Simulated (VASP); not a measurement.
# TiPtF6 (P1) in VASP: single point with PBEsol

Aim: the single point of TiPtF6 with PBEsol.

All numbers are computed with VASP 6.6.1; they aren't measurements. Logs are shortened: lines on timing, memory, paths and dates and some standing lists are left out, and cuts for length are marked.

## (1) The cell of the first run

The typed cell holds 8 atoms: a = 5.811 Å, b = 5.811 Å, c = 4.749 Å, α = 103.89°, β = 103.88°, γ = 56.14°.

## (2) Single point, PBEsol

The input, INCAR:

```
SYSTEM = TiPtF6
PREC = Accurate
ENCUT = 600
EDIFF = 1E-6
ISMEAR = -1
SIGMA = 0.05
LREAL = .FALSE.
LASPH = .TRUE.
NELM = 120
ALGO = Normal
ISIF = 2
LWAVE = .FALSE.
LCHARG = .FALSE.
GGA = PS
NBANDS = 42
GGA_COMPAT = .FALSE.
```

The input, KPOINTS:

```
Automatic mesh
0
G
  4 4 4
  0 0 0
```

The input, POSCAR:

```
TiPtF6
1.0
    2.7377711808      3.3802381815      3.8527686832
   -2.7311868220      3.3788818012      3.8587912578
    0.0038137126     -4.2881925104      2.0410669134
Ti Pt F
1 1 6
Direct
    0.5084000907      0.4965107679      0.4885972032
    0.0083171396     -0.0035835215     -0.0113717849
    0.8346025029      0.3196463038      0.2896996744
    0.3313565142      0.8227092362      0.2899009451
    0.3547016745      0.3420278864      1.2012310505
    0.1821860843      0.6733170230      0.6874595897
    0.6854604210      0.1700926748      0.6873088864
    0.6626556374      0.6500899097     -0.2235450844
```

Potentials or basis: VASP PAW PBE potentials, release 64 (Ti_sv, Pt, F).

Run with:

```bash
cat potpaw_PBE.64/Ti_sv/POTCAR potpaw_PBE.64/Pt/POTCAR potpaw_PBE.64/F/POTCAR > POTCAR
mpirun -np 1 vasp_std > vasp.out
```

OUTCAR:

```text
SYSTEM = TiPtF6
   PREC = Accurate
   ENCUT = 600
   EDIFF = 1E-6
   ISMEAR = -1
   LREAL = .FALSE.
   LASPH = .TRUE.
   NELM = 120
   ISIF = 2
   GGA = PS

 ion  position               nearest neighbor table
   1  0.508  0.497  0.489-   5 1.79   8 1.79   4 1.94   6 1.94   3 1.94   7 1.94
   2  0.008  0.996  0.989-   7 1.97   3 1.97   6 1.97   4 1.97
   3  0.835  0.320  0.290-   1 1.94   2 1.97
   4  0.331  0.823  0.290-   1 1.94   2 1.97
   5  0.355  0.342  0.201-   1 1.79
   6  0.182  0.673  0.687-   1 1.94   2 1.97
   7  0.685  0.170  0.687-   1 1.94   2 1.97
   8  0.663  0.650  0.776-   1 1.79

  LATTYP: Found a triclinic cell.
 ALAT       =     5.8108943937
 B/A-ratio  =     0.9411565788
 C/A-ratio  =     0.8172863254
 COS(alpha) =     0.0001058074
 COS(beta)  =     0.2400147114
 COS(gamma) =     0.4705982067

  Lattice vectors:

 A1 = (   2.7311868220,  -3.3788818012,  -3.8587912578)
 A2 = (   5.4689580028,   0.0013563803,  -0.0060225746)
 A3 = (   0.0038137126,  -4.2881925104,   2.0410669134)

Analysis of symmetry for initial positions (statically):
=====================================================================
 Subroutine PRICEL returns:
 Original cell was already a primitive cell.

 Routine SETGRP: Setting up the symmetry group for a
 triclinic supercell.

 Subroutine GETGRP returns: Found  1 space group operations
 (whereof  1 operations were pure point group operations)
 out of a pool of  2 trial point group operations.

The static configuration has the point symmetry C_1 .

Analysis of symmetry for dynamics (positions and initial velocities):
=====================================================================
 Subroutine PRICEL returns:
 Original cell was already a primitive cell.

 Routine SETGRP: Setting up the symmetry group for a
 triclinic supercell.

 Subroutine GETGRP returns: Found  1 space group operations
 (whereof  1 operations were pure point group operations)
 out of a pool of  2 trial point group operations.

The dynamic configuration has the point symmetry C_1 .

 Subroutine INISYM returns: Found  1 space group operations
 (whereof  1 operations are pure point group operations),
 and found     1 'primitive' translations

----------------------------------------------------------------------------------------

                                     Primitive cell

[... 100 lines left out ...]
   ENCUT  =  600.0 eV  44.10 Ry    6.64 a.u.  11.61 11.61  9.49*2*pi/ulx,y,z
   NELM   =    120;   NELMIN=  2; NELMDL= -5     # of ELM steps
   EDIFF  = 0.1E-05   stopping-criterion for ELM
   LREAL  =      F    real-space projection
   EDIFFG = 0.1E-04   stopping-criterion for IOM
   NSW    =      0    number of steps for IOM
   IBRION =     -1    ionic relax: 0-MD 1-quasi-New 2-CG
   NFREE  =      0    steps in history (QN), initial steepest desc. (CG)
   ISIF   =      2    stress and relaxation
   ISYM   =      2    0-nonsym 1-usesym 2-fastsym
   POTIM  = 0.5000    time-step for ionic-motion
   TEBEG  =    0.0;   TEEND  =   0.0 temperature during run
   PSTRESS=    0.0 pullay stress
   NELECT =      64.0000    total number of electrons
   NUPDOWN=      -1.0000    fix difference up-down
   EMIN   =  10.00;   EMAX   =-10.00  energy-range for DOS
   EFERMI =   0.00;   METHOD = LEGACY
   ISMEAR =    -1;   SIGMA  =   0.05  broadening in eV -4-tet -1-fermi 0-gaus
   EFERMI_NEDOS =   21; number of points for ismear=-14 and -15
   IALGO  =     38    algorithm
   IMIX   =      4    mixing-type and parameters
     AMIX     =   0.40;   BMIX     =  1.00
     AMIX_MAG =   1.60;   BMIX_MAG =  1.00
  volume/ion in A,a.u.               =      16.02       108.10
  Fermi-wavevector in a.u.,A,eV,Ry     =   1.298859  2.454487 22.953485  1.687034
  Thomas-Fermi vector in A             =   2.430160
   LORBIT       =      0    0 simple, 1 ext, 2 COOP (PROOUT), +10 PAW based schemes
   GGA     = PS    functional components
   LHFCALC =     F    Hartree Fock is set to
   AEXX    =    0.0000 exact exchange contribution
   IVDW    =     0    specifies the selected vdW correction
   LEPSILON=     F    determine dielectric tensor
   LRPA    =     F    only Hartree local field effects (RPA)
 non-spin polarized calculation
  energy-cutoff  :      600.00
  volume of cell :      128.15
 maximum number of plane-waves:      4290
 NGX is ok and might be reduce to    48
   NGX = 23   NGY = 23   NGZ = 19

 number of electron      63.9999997 magnetization

 Free energy of the ion-electron system (eV)
  ---------------------------------------------------
  ext. energy  EPLUGINS =         0.00000000
  ---------------------------------------------------
  free energy    TOTEN  =       -45.89346336 eV

  energy without entropy =      -45.89346304  energy(sigma->0) =      -45.89346320

 E-fermi :   0.6002     XC(G=0):  -8.6771

 val. band max:       -0.1462458574   @ k =  -0.2500   0.2500   0.5000
 cond. band min:       1.2970896626   @ k =  -0.2500   0.2500   0.5000
 fundamental gap:      1.4433355200
 Fermi energy:         0.6001641499

 k-point     1 :       0.0000    0.0000    0.0000
  band No.  band energies     occupation
      1     -57.9254      2.00000
      2     -34.4526      2.00000
      3     -34.3763      2.00000
      4     -34.3633      2.00000
      5     -24.0676      2.00000
      6     -23.7236      2.00000
[... 1069 lines left out ...]
     41       8.2647      0.00000
     42       9.7756      0.00000

 [... further k-points ...]
[... 5 lines left out ...]
  --------------------------------------------------------------------------------------
  -------------------------------------------------------------------------------------
  Total        0.3292276      0.1052239      0.5040981     -0.0003435     -0.2206257      0.0004630
  in kB        4.1161185      1.3155461      6.3024114     -0.0042941     -2.7583399      0.0057888
  external PRESSURE =       3.9113587 kB  Pullay stress =       0.0000000 kB

 VOLUME and BASIS-vectors are now :
 -----------------------------------------------------------------------------
  energy-cutoff  :      600.00
  volume of cell :      128.15
      direct lattice vectors                 reciprocal lattice vectors
     2.737771181  3.380238182  3.852768683     0.182939904  0.043614887  0.091291153
    -2.731186822  3.378881801  3.858791258    -0.182759978  0.043490263  0.091712631
     0.003813713 -4.288192510  2.041066913     0.000199637 -0.164550176  0.144226729

 POSITION                                       TOTAL-FORCE (eV/Angst)
 -----------------------------------------------------------------------------------
      0.03768      1.30097      4.87194         0.002549     -0.003156     -0.000483
     -2.69486     -0.84454      5.89486         0.001072      0.004925      0.003995
      1.41304      2.65891      5.04028        -0.014638      0.006241      0.050355
     -1.33869      2.65675      5.04301         0.013356      0.007268      0.050156
      0.03772      1.49173      3.09712        -0.001157      0.021922     -0.179791
     -1.33755     -0.05707      4.70326         0.013742     -0.008780     -0.051545
      1.41470     -0.05557      4.70012        -0.014700     -0.007914     -0.052067
      0.04164      1.10692      6.64642        -0.000223     -0.020507      0.179381
 -----------------------------------------------------------------------------------
    total drift:                               -0.000014     -0.000441     -0.000065

  FREE ENERGIE OF THE ION-ELECTRON SYSTEM (eV)
  ---------------------------------------------------
  free  energy   TOTEN  =       -45.8934633566 eV

  energy  without entropy=      -45.8934630409  energy(sigma->0) =      -45.89346320
```

Wall time 9 min (1 thread of Intel Xeon 8259CL, shared host); peak memory 0.41 GiB.

Results:

```
Free energy            : -45.8935 eV
Pressure               : 0.4 GPa
Largest force          : 0.181 eV/Å
Band gap on the k mesh : 1.44 eV
```

Forces on the atoms (eV/Å):
```
Ti   0.003 -0.003  0.000
Pt   0.001  0.005  0.004
F   -0.015  0.006  0.050
F    0.013  0.007  0.050
F   -0.001  0.022 -0.180
F    0.014 -0.009 -0.052
F   -0.015 -0.008 -0.052
F    0.000 -0.021  0.179
```

Caveat: the PAW data sets were made with another functional, which shifts forces and pressure a little; spin-orbit coupling is left out, which moves the levels of the heavy elements. A k mesh can miss the band edges.
